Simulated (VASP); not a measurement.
# HfO2 in VASP: further runs

HfO2 is run at these levels: PBE; tasks: single point.

Program: VASP 6.6.1. These are calculated values, not measurements. Logs are shortened: lines on timing, memory, paths and dates and some standing lists are left out, and cuts for length are marked.

## (1) The cell of the first run

The cell holds a slab with vacuum, 3 atoms: a = 2.972 Å, b = 2.972 Å, c = 29.684 Å, α = 90.00°, β = 90.00°, γ = 120.00°.

## (2) Single point, PBE (strain -4.0%)

Contents of INCAR:

```
PREC     = Accurate       # precision mode
ENCUT    = 520            # plane-wave cutoff, eV
EDIFF    = 1E-6           # SCF threshold, eV
ISMEAR   = -1             # smearing method
SIGMA    = 0.02           # smearing width, eV
LREAL    = F              # projectors in reciprocal space
LASPH    = T              # aspherical terms in the spheres
NELM     = 80             # most SCF steps
ALGO     = Normal         # electronic algorithm
ISIF     = 2              # what is computed and relaxed
LWAVE    = F              # write WAVECAR
LCHARG   = T              # write CHGCAR
LDIPOL   = T            
IDIPOL   = 3            
DIPOL    = 0.5 0.5 0.303
GGA      = PE             # functional
LELF     = T              # ELF
LVHAR    = T            
LVACPOTAV= T            
NBANDS   = 18             # bands
```

Contents of KPOINTS:

```
regular mesh
0
Gamma
  12 12 1
```

Contents of POSCAR:

```
HfO2
1.0
    2.9721009274      0.0000000000      0.0000000000
   -1.4860504637      2.5739149058      0.0000000000
    0.0000000000      0.0000000000     29.6840926408
Hf O
1 2
Direct
    0.3333333333      0.6666666667      0.3031926934
    0.6666666667      0.3333333333      0.3428069087
    0.6666666667      0.3333333333      0.2635784781
```

Potentials or basis: VASP PAW PBE potentials, release 64 (Hf_pv, O).

Started as:

```
$ cat potpaw_PBE.64/Hf_pv/POTCAR potpaw_PBE.64/O/POTCAR > POTCAR
$ mpirun -np 1 vasp_std > vasp.out
```

OUTCAR:

```text
PREC = Accurate
   ENCUT = 520
   EDIFF = 1E-6
   ISMEAR = -1
   LREAL = F
   LASPH = T
   NELM = 80
   ISIF = 2
   GGA = PE

 ion  position               nearest neighbor table
   1  0.333  0.667  0.303-   2 2.08   3 2.08   2 2.08   3 2.08   2 2.08   3 2.08
   2  0.667  0.333  0.343-   1 2.08   1 2.08   1 2.08
   3  0.667  0.333  0.264-   1 2.08   1 2.08   1 2.08

  LATTYP: Found a hexagonal cell.
 ALAT       =     2.9721009274
 C/A-ratio  =     9.9875789436

  Lattice vectors:

 A1 = (   2.9721009274,   0.0000000000,   0.0000000000)
 A2 = (  -1.4860504637,   2.5739149058,   0.0000000000)
 A3 = (   0.0000000000,   0.0000000000,  29.6840926408)

Analysis of symmetry for initial positions (statically):
=====================================================================
 Subroutine PRICEL returns:
 Original cell was already a primitive cell.

 Routine SETGRP: Setting up the symmetry group for a
 hexagonal supercell.

 Subroutine GETGRP returns: Found 12 space group operations
 (whereof  6 operations were pure point group operations)
 out of a pool of 24 trial point group operations.

The static configuration has the point symmetry C_3v.
 The point group associated with its full space group is D_3h.

Analysis of symmetry for dynamics (positions and initial velocities):
=====================================================================
 Subroutine PRICEL returns:
 Original cell was already a primitive cell.

 Routine SETGRP: Setting up the symmetry group for a
 hexagonal supercell.

 Subroutine GETGRP returns: Found 12 space group operations
 (whereof  6 operations were pure point group operations)
 out of a pool of 24 trial point group operations.

The dynamic configuration has the point symmetry C_3v.
 The point group associated with its full space group is D_3h.

 Subroutine INISYM returns: Found 12 space group operations
 (whereof  6 operations are pure point group operations),
 and found     1 'primitive' translations

----------------------------------------------------------------------------------------

                                     Primitive cell

  volume of cell :     227.0814

  direct lattice vectors                    reciprocal lattice vectors
     2.972100927  0.000000000  0.000000000     0.336462329  0.194256616  0.000000000
    -1.486050464  2.573914906  0.000000000     0.000000000  0.388513232  0.000000000
     0.000000000  0.000000000 29.684092641     0.000000000  0.000000000  0.033688077

  length of vectors
     2.972100927  2.972100927 29.684092641     0.388513232  0.388513232  0.033688077

  position of ions in fractional coordinates (direct lattice)
     0.333333333  0.666666667  0.303192693
     0.666666667  0.333333333  0.342806909
     0.666666667  0.333333333  0.263578478

  ion indices of the primitive-cell ions
   primitive index   ion index
                 1           1
                 2           2
                 3           3

----------------------------------------------------------------------------------------

 KPOINTS: regular mesh

Automatic generation of k-mesh.
 Grid dimensions read from file:
 generate k-points for:   12   12    1

 Generating k-lattice:

  Cartesian coordinates                     Fractional coordinates (reciprocal lattice)
     0.028038527  0.016188051  0.000000000     0.083333333 -0.000000000  0.000000000
     0.000000000  0.032376103  0.000000000     0.000000000  0.083333333  0.000000000
     0.000000000  0.000000000  0.033688077     0.000000000  0.000000000  1.000000000

  Length of vectors
     0.032376103  0.032376103  0.033688077

  Shift w.r.t. Gamma in fractional coordinates (k-lattice)
     0.000000000  0.000000000  0.000000000

 Subroutine IBZKPT returns following result:
 ===========================================

 Found     19 irreducible k-points:

 Following reciprocal coordinates:
            Coordinates               Weight
  0.000000  0.000000  0.000000      1.000000
  0.083333  0.000000  0.000000      6.000000
  0.166667 -0.000000  0.000000      6.000000
  0.250000 -0.000000  0.000000      6.000000
  0.333333 -0.000000  0.000000      6.000000
  0.416667 -0.000000  0.000000      6.000000
[... 11 lines left out ...]
  0.333333  0.250000  0.000000     12.000000
  0.333333  0.333333  0.000000      2.000000
   k-points           NKPTS =     19   k-points in BZ     NKDIM =     19   number of bands    NBANDS=     18
   number of dos      NEDOS =    301   number of ions     NIONS =      3
   total plane-waves  NPLWV = 129024
   dimension x,y,z NGX =    24 NGY =   24 NGZ =  224
   dimension x,y,z NGXF=    48 NGYF=   48 NGZF=  448
   ions per type =               1   2
   NGX,Y,Z   is equivalent  to a cutoff of  13.42, 13.42, 12.55 a.u.
   NGXF,Y,Z  is equivalent  to a cutoff of  26.85, 26.85, 25.09 a.u.
 SYSTEM =  unknown system
   PREC   = accura    normal or accurate (medium, high low for compatibility)
   ISTART =      0    job   : 0-new  1-cont  2-samecut
   ICHARG =      2    charge: 1-file 2-atom 10-const
   ISPIN  =      1    spin polarized calculation?
   LNONCOLLINEAR =      F non collinear calculations
   LSORBIT =      F    spin-orbit coupling
   LASPH  =      T    aspherical Exc in radial PAW
   ENCUT  =  520.0 eV  38.22 Ry    6.18 a.u.   5.53  5.53 55.19*2*pi/ulx,y,z
   NELM   =     80;   NELMIN=  2; NELMDL= -5     # of ELM steps
   EDIFF  = 0.1E-05   stopping-criterion for ELM
   LREAL  =      F    real-space projection
   EDIFFG = 0.1E-04   stopping-criterion for IOM
   NSW    =      0    number of steps for IOM
   IBRION =     -1    ionic relax: 0-MD 1-quasi-New 2-CG
   NFREE  =      0    steps in history (QN), initial steepest desc. (CG)
   ISIF   =      2    stress and relaxation
   ISYM   =      2    0-nonsym 1-usesym 2-fastsym
   POTIM  = 0.5000    time-step for ionic-motion
   TEBEG  =    0.0;   TEEND  =   0.0 temperature during run
   PSTRESS=    0.0 pullay stress
   NELECT =      22.0000    total number of electrons
   NUPDOWN=      -1.0000    fix difference up-down
   EMIN   =  10.00;   EMAX   =-10.00  energy-range for DOS
   EFERMI =   0.00;   METHOD = LEGACY
   ISMEAR =    -1;   SIGMA  =   0.02  broadening in eV -4-tet -1-fermi 0-gaus
   EFERMI_NEDOS =   21; number of points for ismear=-14 and -15
   IALGO  =     38    algorithm
   IMIX   =      4    mixing-type and parameters
     AMIX     =   0.40;   BMIX     =  1.00
     AMIX_MAG =   1.60;   BMIX_MAG =  1.00
  volume/ion in A,a.u.               =      75.69       510.81
  Fermi-wavevector in a.u.,A,eV,Ry     =   0.751892  1.420869  7.691930  0.565341
  Thomas-Fermi vector in A             =   1.848977
   LORBIT       =      0    0 simple, 1 ext, 2 COOP (PROOUT), +10 PAW based schemes
   GGA     = PE    functional components
   LHFCALC =     F    Hartree Fock is set to
   AEXX    =    0.0000 exact exchange contribution
   IVDW    =     0    specifies the selected vdW correction
   LEPSILON=     F    determine dielectric tensor
   LRPA    =     F    only Hartree local field effects (RPA)
 non-spin polarized calculation
  energy-cutoff  :      520.00
  volume of cell :      227.08
 maximum number of plane-waves:      6207
 NGX is ok and might be reduce to    24
   NGX = 11   NGY = 11   NGZ =111

 dipolmoment           0.000000      0.000000     -0.000010 electrons x Angstroem

 number of electron      22.0000000 magnetization

 dipolmoment           0.000000      0.000000      0.000002 electrons x Angstroem

 Free energy of the ion-electron system (eV)
  ---------------------------------------------------
  ext. energy  EPLUGINS =         0.00000000
  ---------------------------------------------------
  free energy    TOTEN  =       -27.86662559 eV

  energy without entropy =      -27.86662559  energy(sigma->0) =      -27.86662559

 E-fermi :  -6.3201     XC(G=0):  -2.0931

 val. band max:       -6.8395883440   @ k =   0.1667   0.1667   0.0000
 cond. band min:      -4.5806871179   @ k =   0.2500   0.2500   0.0000
 fundamental gap:      2.2589012260
 Fermi energy:        -6.3201405664

 k-point     1 :       0.0000    0.0000    0.0000
  band No.  band energies     occupation
      1     -36.2440      2.00000
      2     -35.6341      2.00000
      3     -35.6341      2.00000
      4     -24.7193      2.00000
      5     -22.3968      2.00000
      6     -11.4628      2.00000
[... 10 lines left out ...]
     17       1.2766      0.00000
     18       1.4618      0.00000

 k-point     2 :       0.0833    0.0000    0.0000
  band No.  band energies     occupation
      1     -36.2178      2.00000
      2     -35.7498      2.00000
      3     -35.6549      2.00000
      4     -24.5952      2.00000
      5     -22.4517      2.00000
      6     -11.3230      2.00000
[... 10 lines left out ...]
     17       1.1078      0.00000
     18       1.5569      0.00000

 k-point     3 :       0.1667   -0.0000    0.0000
  band No.  band energies     occupation
      1     -36.1454      2.00000
      2     -36.0522      2.00000
      3     -35.7112      2.00000
      4     -24.2749      2.00000
      5     -22.6023      2.00000
      6     -11.0402      2.00000
[... 10 lines left out ...]
     17       1.5989      0.00000
     18       2.0510      0.00000

 k-point     4 :       0.2500   -0.0000    0.0000
  band No.  band energies     occupation
      1     -36.4373      2.00000
      2     -36.0442      2.00000
      3     -35.7871      2.00000
      4     -23.8776      2.00000
      5     -22.8104      2.00000
      6     -11.1938      2.00000
[... 270 lines left out ...]
      4     -23.2092      2.00000
      5     -23.1223      2.00000
      6     -10.9535      2.00000
[... 10 lines left out ...]
     17       5.2598      0.00000
     18       5.3054      0.00000

 k-point    18 :       0.3333    0.2500    0.0000
  band No.  band energies     occupation
      1     -36.9153      2.00000
      2     -36.3613      2.00000
      3     -35.7945      2.00000
      4     -23.2782      2.00000
      5     -22.9860      2.00000
      6     -11.2559      2.00000
[... 10 lines left out ...]
     17       6.3933      0.00000
     18       6.6943      0.00000

 k-point    19 :       0.3333    0.3333    0.0000
  band No.  band energies     occupation
      1     -36.8527      2.00000
      2     -36.4885      2.00000
      3     -35.7800      2.00000
      4     -23.3001      2.00000
      5     -22.9266      2.00000
      6     -11.4200      2.00000
[... 10 lines left out ...]
     17       7.1563      0.00000
     18       7.2295      0.00000

------------------------ aborting loop because EDIFF is reached ----------------------------------------

  FORCE on cell =-STRESS in cart. coord.  units (eV):
  Direction    XX          YY          ZZ          XY          YZ          ZX
  --------------------------------------------------------------------------------------
  -------------------------------------------------------------------------------------
  Total        6.3354814      6.3354814      0.7427156      0.0000000      0.0000000      0.0000000
  in kB       44.7001200     44.7001201      5.2402449      0.0000000      0.0000000      0.0000000
  external PRESSURE =      31.5468283 kB  Pullay stress =       0.0000000 kB

 VOLUME and BASIS-vectors are now :
 -----------------------------------------------------------------------------
  energy-cutoff  :      520.00
  volume of cell :      227.08
      direct lattice vectors                 reciprocal lattice vectors
     2.972100927  0.000000000  0.000000000     0.336462329  0.194256616  0.000000000
    -1.486050464  2.573914906  0.000000000     0.000000000  0.388513232  0.000000000
     0.000000000  0.000000000 29.684092641     0.000000000  0.000000000  0.033688077

 POSITION                                       TOTAL-FORCE (eV/Angst)
 -----------------------------------------------------------------------------------
     -0.00000      1.71594      9.00000        -0.000000     -0.000000      0.000000
      1.48605      0.85797     10.17591         0.000000      0.000000      0.337242
      1.48605      0.85797      7.82409        -0.000000      0.000000     -0.337242
 -----------------------------------------------------------------------------------
    total drift:                               -0.000000      0.000000      0.000067

  FREE ENERGIE OF THE ION-ELECTRON SYSTEM (eV)
  ---------------------------------------------------
  free  energy   TOTEN  =       -27.8666255935 eV

  energy  without entropy=      -27.8666255935  energy(sigma->0) =      -27.86662559

 vacuum level on the upper side and lower side of the slab         1.716         1.716
```

Run time: 1.9 min. Hardware: 1 thread of Intel Xeon Platinum 8488C (Sapphire Rapids), shared host; peak memory 0.36 GiB.

Results:

- Free energy: -27.8666 eV
- Largest force: 0.337 eV/Å
- Band gap on the k mesh: 2.26 eV (least direct gap 2.38 eV)

Forces in eV/Å, atoms in the order of the input:
```
Hf   0.000  0.000  0.000
O    0.000  0.000  0.337
O    0.000  0.000 -0.337
```

Caveat: the cell differs from its parent crystal (strain -4.0%); spin-orbit coupling is left out, which moves the levels of the heavy elements.

## (3) Single point, PBE (strain -2.0%)

Contents of INCAR:

```
SYSTEM = HfO2
PREC     = Accurate       ! precision mode
ENCUT    = 520            ! plane-wave cutoff, eV
EDIFF    = 1E-7           ! SCF threshold, eV
ISMEAR   = -1             ! smearing method
SIGMA    = 0.02           ! smearing width, eV
LREAL    = .False.        ! projectors in reciprocal space
LASPH    = .True.         ! aspherical terms in the spheres
NELM     = 60             ! most SCF steps
ALGO     = Normal         ! electronic algorithm
ISIF     = 2              ! what is computed and relaxed
LWAVE    = .False.        ! write WAVECAR
LCHARG   = .False.        ! write CHGCAR
LDIPOL   = .True.       
IDIPOL   = 3            
DIPOL    = 0.5 0.5 0.303
GGA      = PE             ! functional
NBANDS   = 18             ! bands
```

Contents of KPOINTS:

```
Automatic mesh
0
Gamma
  12 12 1
  0 0 0
```

Contents of POSCAR:

```
HfO2
1.0
    3.0340196968      0.0000000000      0.0000000000
   -1.5170098484      2.6275381330      0.0000000000
    0.0000000000      0.0000000000     29.6840926408
Hf O
1 2
Direct
    0.3333333333      0.6666666667      0.3031926934
    0.6666666667      0.3333333333      0.3423803488
    0.6666666667      0.3333333333      0.2640050381
```

Potentials or basis: VASP PAW PBE potentials, release 64 (Hf_pv, O).

Started as:

```
$ cat potpaw_PBE.64/Hf_pv/POTCAR potpaw_PBE.64/O/POTCAR > POTCAR
$ mpirun -np 1 vasp_std > vasp.out
```

Run time: 2.1 min. Hardware: 1 thread of Intel Xeon Platinum 8488C (Sapphire Rapids), shared host; peak memory 0.36 GiB.

The run converged. Its results:

| Quantity | Value |
| --- | --- |
| Free energy | -28.0608 eV |
| Largest force | 0.312 eV/Å |
| Band gap on the k mesh | 2.15 eV (least direct gap 2.27 eV) |

Forces in eV/Å, atoms in the order of the input:
```
Hf   0.000  0.000  0.000
O    0.000  0.000  0.312
O    0.000  0.000 -0.312
```

Levels at points of the mesh, in eV from the valence-band top:
```tsv
k point	band 8	band 9	band 10	band 11	band 12	band 13	band 14	band 15
(0.00, 0.00, 0.00)	-3.06	-1.71	-1.71	-0.27	3.82	5.83	6.43	6.43
(0.50, 0.00, 0.00)	-2.89	-2.78	-1.44	-0.12	2.63	7.04	7.46	8.19
```

Caveat: the cell differs from its parent crystal (strain -2.0%); spin-orbit coupling is left out, which moves the levels of the heavy elements.

[end of part 1 of 2]
